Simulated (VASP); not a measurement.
# Zr2C in VASP: notebook

The runs below take Zr2C through single point, with PBE.

Program: VASP 6.6.1. These are calculated values, not measurements. Logs are shortened: lines on timing, memory, paths and dates and some standing lists are left out, and cuts for length are marked.

## Step 1: The cell of the first run

The typed cell holds 6 atoms: a = 3.336 Å, b = 5.716 Å, c = 5.773 Å, α = 99.61°, β = 89.99°, γ = 106.96°.

## Step 2: Single point, PBE

Contents of INCAR:

```
SYSTEM = Zr2C
PREC = Accurate
ENCUT = 520
EDIFF = 1E-6
ISMEAR = 0
SIGMA = 0.2
LREAL = .FALSE.
LASPH = .TRUE.
NELM = 60
ALGO = Normal
ISIF = 2
LWAVE = .FALSE.
LCHARG = .FALSE.
GGA = PE
NBANDS = 37
```

Contents of KPOINTS:

```
regular mesh
0
G
  6 6 4
  0 0 0
```

Contents of POSCAR:

```
Zr2C
1.0
   -1.6678385005     -2.8891100099     -0.0002017651
    0.0039284872      1.9234826154     -5.3831711492
    4.9995712596     -2.8868154658     -0.0041866683
Zr C
4 2
Direct
    0.6166477881      0.2332739284      0.8720101429
    0.1166461055      0.2332776638      0.3720176633
    0.8833593070      0.7667333922      0.6279756887
    0.3833442179      0.7667329031      0.1279910942
    0.9999930928      0.9999902953      1.0000058332
    0.5000094886     -0.0000081828      0.4999995777
```

Potentials or basis: VASP PAW PBE potentials, release 64 (Zr_sv, C).

Started as:

```
$ cat potpaw_PBE.64/Zr_sv/POTCAR potpaw_PBE.64/C/POTCAR > POTCAR
$ mpirun -np 1 vasp_std > vasp.out
```

OUTCAR:

```text
SYSTEM = Zr2C
   PREC = Accurate
   ENCUT = 520
   EDIFF = 1E-6
   ISMEAR = 0
   LREAL = .FALSE.
   LASPH = .TRUE.
   NELM = 60
   ISIF = 2
   GGA = PE

 ion  position               nearest neighbor table
   1  0.617  0.233  0.872-   6 2.30   5 2.30   5 2.30   4 3.16   3 3.17   3 3.17   2 3.33   2 3.33
                             2 3.33   2 3.33   3 3.45   4 3.46   4 3.46
   2  0.117  0.233  0.372-   5 2.30   6 2.30   6 2.30   3 3.16   4 3.17   4 3.17   1 3.33   1 3.33
                             1 3.33   1 3.33   4 3.45   3 3.46   3 3.46
   3  0.883  0.767  0.628-   6 2.30   5 2.30   6 2.30   2 3.16   1 3.17   1 3.17   4 3.33   4 3.33
                             4 3.33   4 3.33   1 3.45   2 3.46   2 3.46
   4  0.383  0.767  0.128-   6 2.30   5 2.30   5 2.30   1 3.16   2 3.17   2 3.17   3 3.33   3 3.33
                             3 3.33   3 3.33   2 3.45   1 3.46   1 3.46
   5  1.000  1.000  0.000-   2 2.30   4 2.30   3 2.30   1 2.30   4 2.30   1 2.30
   6  0.500  1.000  0.500-   4 2.30   1 2.30   3 2.30   3 2.30   2 2.30   2 2.30

  LATTYP: Found a triclinic cell.
 ALAT       =     5.7164965168
 B/A-ratio  =     0.5835675599
 C/A-ratio  =     1.0099131451
 COS(alpha) =     0.0000961039
 COS(beta)  =     0.1669751750
 COS(gamma) =     0.2916945219

  Lattice vectors:

 A1 = (  -0.0039284872,  -1.9234826154,   5.3831711492)
 A2 = (  -1.6678385005,  -2.8891100099,  -0.0002017651)
 A3 = (   4.9995712596,  -2.8868154658,  -0.0041866683)

Analysis of symmetry for initial positions (statically):
=====================================================================
 Subroutine PRICEL returns:
 Original cell was already a primitive cell.

 Routine SETGRP: Setting up the symmetry group for a
 triclinic supercell.

 Subroutine GETGRP returns: Found  1 space group operations
 (whereof  1 operations were pure point group operations)
 out of a pool of  2 trial point group operations.

The static configuration has the point symmetry C_1 .

Analysis of symmetry for dynamics (positions and initial velocities):
=====================================================================
 Subroutine PRICEL returns:
 Original cell was already a primitive cell.

 Routine SETGRP: Setting up the symmetry group for a
 triclinic supercell.

 Subroutine GETGRP returns: Found  1 space group operations
 (whereof  1 operations were pure point group operations)
 out of a pool of  2 trial point group operations.

The dynamic configuration has the point symmetry C_1 .

 Subroutine INISYM returns: Found  1 space group operations
 (whereof  1 operations are pure point group operations),
 and found     1 'primitive' translations

[... 110 lines left out ...]
   POTIM  = 0.5000    time-step for ionic-motion
   TEBEG  =    0.0;   TEEND  =   0.0 temperature during run
   PSTRESS=    0.0 pullay stress
   NELECT =      56.0000    total number of electrons
   NUPDOWN=      -1.0000    fix difference up-down
   EMIN   =  10.00;   EMAX   =-10.00  energy-range for DOS
   EFERMI =   0.00;   METHOD = LEGACY
   ISMEAR =     0;   SIGMA  =   0.20  broadening in eV -4-tet -1-fermi 0-gaus
   EFERMI_NEDOS =   21; number of points for ismear=-14 and -15
   IALGO  =     38    algorithm
   IMIX   =      4    mixing-type and parameters
     AMIX     =   0.40;   BMIX     =  1.00
     AMIX_MAG =   1.60;   BMIX_MAG =  1.00
  volume/ion in A,a.u.               =      17.28       116.62
  Fermi-wavevector in a.u.,A,eV,Ry     =   1.333189  2.519362 24.182900  1.777393
  Thomas-Fermi vector in A             =   2.462066
   LORBIT       =      0    0 simple, 1 ext, 2 COOP (PROOUT), +10 PAW based schemes
   GGA     = PE    functional components
   LHFCALC =     F    Hartree Fock is set to
   AEXX    =    0.0000 exact exchange contribution
   IVDW    =     0    specifies the selected vdW correction
   LEPSILON=     F    determine dielectric tensor
   LRPA    =     F    only Hartree local field effects (RPA)
 non-spin polarized calculation
 Gauss-broadening in eV      SIGMA  =   0.20
  energy-cutoff  :      520.00
  volume of cell :      103.69
 maximum number of plane-waves:      2827
 NGX is ok and might be reduce to    28
   NGX = 13   NGY = 21   NGZ = 21

 number of electron      56.0000000 magnetization

 Free energy of the ion-electron system (eV)
  ---------------------------------------------------
  ext. energy  EPLUGINS =         0.00000000
  ---------------------------------------------------
  free energy    TOTEN  =       -56.39692759 eV

  energy without entropy =      -56.33394222  energy(sigma->0) =      -56.36543490

 E-fermi :   8.7858     XC(G=0): -11.3290

 val. band max:        8.7686259093   @ k =   0.3333   0.5000  -0.0000
 cond. band min:       8.7916598515   @ k =   0.1667   0.3333  -0.0000
 fundamental gap:      0.0230339422
 Fermi energy:         8.7858242614

 k-point     1 :       0.0000    0.0000    0.0000
  band No.  band energies     occupation
      1     -39.7840      2.00000
      2     -39.6740      2.00000
      3     -39.6673      2.00000
      4     -39.6536      2.00000
      5     -18.3119      2.00000
      6     -18.1692      2.00000
[... 949 lines left out ...]
     36      12.8573      0.00000
     37      13.2553      0.00000

 [... further k-points ...]

------------------------ aborting loop because EDIFF is reached ----------------------------------------

  FORCE on cell =-STRESS in cart. coord.  units (eV):
  Direction    XX          YY          ZZ          XY          YZ          ZX
  --------------------------------------------------------------------------------------
  -------------------------------------------------------------------------------------
  Total        0.1766876      0.1555997      0.1929609     -0.0062097      0.0014632     -0.0206341
  in kB        2.7301042      2.4042625      2.9815539     -0.0959499      0.0226088     -0.3188295
  external PRESSURE =       2.7053069 kB  Pullay stress =       0.0000000 kB

 VOLUME and BASIS-vectors are now :
 -----------------------------------------------------------------------------
  energy-cutoff  :      520.00
  volume of cell :      103.69
      direct lattice vectors                 reciprocal lattice vectors
    -1.667838501 -2.889110010 -0.000201765    -0.149949453 -0.259557370 -0.092852921
     0.003928487  1.923482615 -5.383171149    -0.000111036  0.000077070 -0.185736653
     4.999571260 -2.886815466 -0.004186668     0.149994655 -0.086587440 -0.030829446

 POSITION                                       TOTAL-FORCE (eV/Angst)
 -----------------------------------------------------------------------------------
      3.33212     -3.85020     -1.25953         0.006056     -0.002009     -0.029189
      1.66630     -0.96224     -1.25735         0.005368     -0.001937     -0.029287
      1.66932     -2.89017     -4.13026        -0.004842      0.001245      0.029963
      0.00356     -0.00221     -4.12807        -0.006157      0.001595      0.029889
     -1.66387     -0.96564     -5.38332        -0.000579      0.000448     -0.000618
      1.66978     -0.96452     -5.38532         0.000154      0.000658     -0.000758
 -----------------------------------------------------------------------------------
    total drift:                                0.000001     -0.000007      0.000017

  FREE ENERGIE OF THE ION-ELECTRON SYSTEM (eV)
  ---------------------------------------------------
  free  energy   TOTEN  =       -56.3969275894 eV

  energy  without entropy=      -56.3339422153  energy(sigma->0) =      -56.36543490
```

OSZICAR:

```text
N       E                     dE             d eps       ncg     rms          rms(c)
DAV:   1     0.547399655395E+03    0.54740E+03   -0.30057E+04  5632   0.152E+03
DAV:   2    -0.144199172783E+02   -0.56182E+03   -0.54740E+03  6361   0.441E+02
DAV:   3    -0.633370610150E+02   -0.48917E+02   -0.48314E+02  9038   0.102E+02
DAV:   4    -0.665780580779E+02   -0.32410E+01   -0.32342E+01  8264   0.236E+01
DAV:   5    -0.667258513849E+02   -0.14779E+00   -0.14776E+00  7942   0.430E+00    0.333E+01
DAV:   6    -0.563715351316E+02    0.10354E+02   -0.63681E+01  6451   0.298E+01    0.120E+01
DAV:   7    -0.564166055706E+02   -0.45070E-01   -0.61070E+00  7831   0.910E+00    0.663E+00
DAV:   8    -0.564063300684E+02    0.10276E-01   -0.62244E-01  6933   0.306E+00    0.188E+00
DAV:   9    -0.563971360373E+02    0.91940E-02   -0.16751E-01  7492   0.154E+00    0.596E-01
DAV:  10    -0.563968756673E+02    0.26037E-03   -0.29543E-02  6989   0.852E-01    0.145E-01
DAV:  11    -0.563969337687E+02   -0.58101E-04   -0.15625E-03  7216   0.236E-01    0.302E-02
DAV:  12    -0.563969361989E+02   -0.24302E-05   -0.16183E-04  7940   0.652E-02    0.240E-02
DAV:  13    -0.563969292194E+02    0.69795E-05   -0.22513E-05  7056   0.240E-02    0.553E-03
DAV:  14    -0.563969281469E+02    0.10725E-05   -0.20639E-06  4703   0.760E-03    0.214E-03
DAV:  15    -0.563969275894E+02    0.55747E-06   -0.28610E-07  3937   0.336E-03
   1 F= -.56396928E+02 E0= -.56365435E+02  d E =-.629854E-01
```

Run time: 3 min. Hardware: 1 thread of Intel Xeon 6975P-C (Granite Rapids), shared host; peak memory 0.38 GiB.

What came out:

```
Free energy            : -56.3969 eV
Pressure               : 0.3 GPa
Largest force          : 0.031 eV/Å
Band gap on the k mesh : zero (band 28 reaches 9.20 eV, above the bottom of band 29 at 8.41 eV)
```

Forces on the atoms (eV/Å):
```
Zr   0.006 -0.002 -0.029
Zr   0.005 -0.002 -0.029
Zr  -0.005  0.001  0.030
Zr  -0.006  0.002  0.030
C   -0.001  0.000 -0.001
C    0.000  0.001 -0.001
```

Levels at points of the mesh, in eV from the Fermi level:
| k point | band 24 | band 25 | band 26 | band 27 | band 28 | band 29 | band 30 | band 31 | band 32 | band 33 |
| --- | --- | --- | --- | --- | --- | --- | --- | --- | --- | --- |
| (0.00, 0.00, 0.00) | -2.43 | -2.05 | -1.44 | -0.78 | 0.21 | 0.78 | 0.79 | 1.13 | 2.61 | 2.82 |
| (0.50, 0.00, 0.00) | -2.69 | -0.86 | -0.86 | -0.66 | -0.66 | 0.31 | 0.31 | 1.04 | 1.04 | 3.34 |
| (0.00, 0.50, 0.00) | -2.58 | -1.94 | -1.09 | -0.62 | 0.02 | 1.09 | 1.14 | 1.15 | 2.61 | 2.62 |
| (0.50, 0.50, 0.00) | -2.69 | -0.86 | -0.86 | -0.66 | -0.66 | 0.31 | 0.31 | 1.04 | 1.04 | 3.34 |
| (0.00, 0.00, 0.50) | -2.48 | -1.33 | -1.33 | -0.45 | -0.45 | 0.74 | 0.74 | 1.61 | 1.61 | 1.87 |
| (0.50, 0.00, 0.50) | -2.42 | -1.94 | -1.44 | -0.79 | -0.63 | 0.22 | 1.10 | 2.62 | 2.82 | 3.46 |
| (0.00, 0.50, 0.50) | -2.49 | -1.35 | -1.35 | -0.69 | -0.69 | 0.19 | 0.19 | 1.96 | 1.96 | 2.56 |
| (0.50, 0.50, 0.50) | -2.42 | -1.94 | -1.44 | -0.79 | -0.63 | 0.22 | 1.10 | 2.62 | 2.82 | 3.46 |

## Step 3: Single point, PBE

Contents of INCAR:

```
PREC = Accurate ; ENCUT = 520
EDIFF = 1E-6 ; ISMEAR = 0
SIGMA = 0.1 ; LREAL = False
LASPH = True ; NELM = 60
ALGO = Normal ; ISIF = 2
LWAVE = False ; LCHARG = False
GGA = PE ; NBANDS = 21
```

Contents of KPOINTS:

```
Automatic mesh
0
Gamma
  18 18 18
```

Contents of POSCAR:

```
Zr2C
1.0
    1.6677325161      0.9628658171      5.3828691579
   -1.6677325161      0.9628658171      5.3828691579
    0.0000000000     -1.9257316342      5.3828691579
Zr C
2 1
Direct
    0.2555692675      0.2555692675      0.2555692675
    0.7444307325      0.7444307325      0.7444307325
    0.0000000000      0.0000000000      0.0000000000
```

Potentials or basis: VASP PAW PBE potentials, release 64 (Zr_sv, C).

Started as:

```
$ cat potpaw_PBE.64/Zr_sv/POTCAR potpaw_PBE.64/C/POTCAR > POTCAR
$ mpirun -np 1 vasp_std > vasp.out
```

OUTCAR:

```text
PREC = Accurate
   ENCUT = 520
   EDIFF = 1E-6
   ISMEAR = 0
   LREAL = False
   LASPH = True
   NELM = 60
   ISIF = 2
   GGA = PE

 ion  position               nearest neighbor table
   1  0.256  0.256  0.256-   3 2.30   3 2.30   3 2.30   2 3.16   2 3.16   2 3.16   2 3.46   2 3.46
                             2 3.46
   2  0.744  0.744  0.744-   3 2.30   3 2.30   3 2.30   1 3.16   1 3.16   1 3.16   1 3.46   1 3.46
                             1 3.46
   3  0.000  0.000  0.000-   2 2.30   1 2.30   2 2.30   2 2.30   1 2.30   1 2.30

  LATTYP: Found a trigonal (rhomboedric) cell.
 ALAT       =     5.7169679637
 COS(alpha) =     0.8298032467

  Lattice vectors:

 A1 = (   1.6677325161,   0.9628658171,   5.3828691579)
 A2 = (  -1.6677325161,   0.9628658171,   5.3828691579)
 A3 = (   0.0000000000,  -1.9257316342,   5.3828691579)

Analysis of symmetry for initial positions (statically):
=====================================================================
 Subroutine PRICEL returns:
 Original cell was already a primitive cell.

 Routine SETGRP: Setting up the symmetry group for a
 trigonal (rhombohedral) supercell.
[... 167 lines left out ...]

  energy without entropy =      -28.17981222  energy(sigma->0) =      -28.18387167

 E-fermi :   8.7898     XC(G=0): -11.3274

 val. band max:        8.7879477053   @ k =  -0.4444   0.5000   0.4444
 cond. band min:       8.7900250414   @ k =  -0.3889  -0.4444   0.3333
 fundamental gap:      0.0020773360
 Fermi energy:         8.7897762417

 k-point     1 :       0.0000    0.0000    0.0000
  band No.  band energies     occupation
      1     -39.7878      2.00000
      2     -39.6711      2.00000
      3     -18.3177      2.00000
      4     -17.5521      2.00000
      5     -17.5521      2.00000
      6     -17.4762      2.00000
[... 565 lines left out ...]
     20      13.0460      0.00000
     21      14.7935      0.00000

 [... further k-points ...]

------------------------ aborting loop because EDIFF is reached ----------------------------------------

  FORCE on cell =-STRESS in cart. coord.  units (eV):
  Direction    XX          YY          ZZ          XY          YZ          ZX
  --------------------------------------------------------------------------------------
  -------------------------------------------------------------------------------------
  Total        0.0429379      0.0429379      0.0416377      0.0000000      0.0000000      0.0000000
  in kB        1.3264611      1.3264611      1.2862928      0.0000000      0.0000000      0.0000000
  external PRESSURE =       1.3130716 kB  Pullay stress =       0.0000000 kB

 VOLUME and BASIS-vectors are now :
 -----------------------------------------------------------------------------
  energy-cutoff  :      520.00
  volume of cell :       51.86
      direct lattice vectors                 reciprocal lattice vectors
     1.667732516  0.962865817  5.382869158     0.299808270  0.173094385  0.061924844
    -1.667732516  0.962865817  5.382869158    -0.299808270  0.173094385  0.061924844
     0.000000000 -1.925731634  5.382869158     0.000000000 -0.346188770  0.061924844

 POSITION                                       TOTAL-FORCE (eV/Angst)
 -----------------------------------------------------------------------------------
      0.00000      0.00000      4.12709         0.000000     -0.000000     -0.015276
      0.00000      0.00000     12.02152         0.000000      0.000000      0.015276
      0.00000      0.00000      0.00000         0.000000      0.000000      0.000000
 -----------------------------------------------------------------------------------
    total drift:                                0.000000      0.000000     -0.000000

  FREE ENERGIE OF THE ION-ELECTRON SYSTEM (eV)
  ---------------------------------------------------
  free  energy   TOTEN  =       -28.1879311306 eV

  energy  without entropy=      -28.1798122189  energy(sigma->0) =      -28.18387167
```

Wall time 13 min (1 thread of Intel Xeon 6975P-C (Granite Rapids), shared host); peak memory 0.75 GiB.

What came out:

```yaml
Free_energy: -28.1879 eV
Pressure: 0.1 GPa
Largest_force: 0.015 eV/Å
Band_gap_on_the_k_mesh: zero (band 14 reaches 9.66 eV, above the bottom of band 15 at 8.39 eV)
```

Forces in eV/Å, atoms in the order of the input:
```
Zr   0.000  0.000 -0.015
Zr   0.000  0.000  0.015
C    0.000  0.000  0.000
```
